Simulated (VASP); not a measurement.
A run of VASP 6.6.1 is set up as follows.

The input INCAR:

```
PREC     = Accurate       # precision mode
ENCUT    = 520            # plane-wave cutoff, eV
EDIFF    = 1E-7           # SCF threshold, eV
ISMEAR   = 0              # smearing method
SIGMA    = 0.05           # smearing width, eV
LREAL    = False          # projectors in reciprocal space
LASPH    = True           # aspherical terms in the spheres
NELM     = 100            # most SCF steps
ALGO     = Normal         # electronic algorithm
ISIF     = 2              # what is computed and relaxed
LWAVE    = False          # write WAVECAR
LCHARG   = True           # write CHGCAR
GGA      = PS             # functional
LELF     = True           # ELF
LVHAR    = True         
NBANDS   = 22             # bands
```

File KPOINTS:

```
Automatic mesh
0
Gamma
  8 8 8
```

Contents of POSCAR:

```
AcSiRu
1.0
    4.1314922097      0.0000000000      0.0000000000
   -2.0657461049      3.5779772092      0.0000000000
    0.0000000000      0.0000000000      4.5842817951
Ac Ru Si
1 1 1
Direct
    0.0000000000      0.0000000000      0.0000000000
    0.6666666667      0.3333333333      0.5000000000
    0.3333333333      0.6666666667      0.5000000000
```

Potentials or basis: VASP PAW PBE potentials, release 64 (Ac, Ru_pv, Si).

Command:

```console
$ cat potpaw_PBE.64/Ac/POTCAR potpaw_PBE.64/Ru_pv/POTCAR potpaw_PBE.64/Si/POTCAR > POTCAR
$ mpirun -np 1 vasp_std > vasp.out
```

Q: What does it give for the pressure?

A: -0.1 GPa.

Q: What does it give for the band gap on the k mesh?

A: Zero (an odd number of electrons rules out a gap without spin polarisation).

Stress tensor (GPa, compression positive):
```
-0.11  0.00  0.00
 0.00 -0.11  0.00
 0.00  0.00 -0.20
```

Caveat: the PAW data sets were made with another functional, which shifts forces and pressure a little; spin-orbit coupling is left out, which moves the levels of the heavy elements.

The PBEsol single point behind this (3 atoms in its input) took 63 s of wall time on one MPI rank of Intel Xeon Platinum 8259CL (Skylake/Cascade Lake). The host was shared with other jobs.
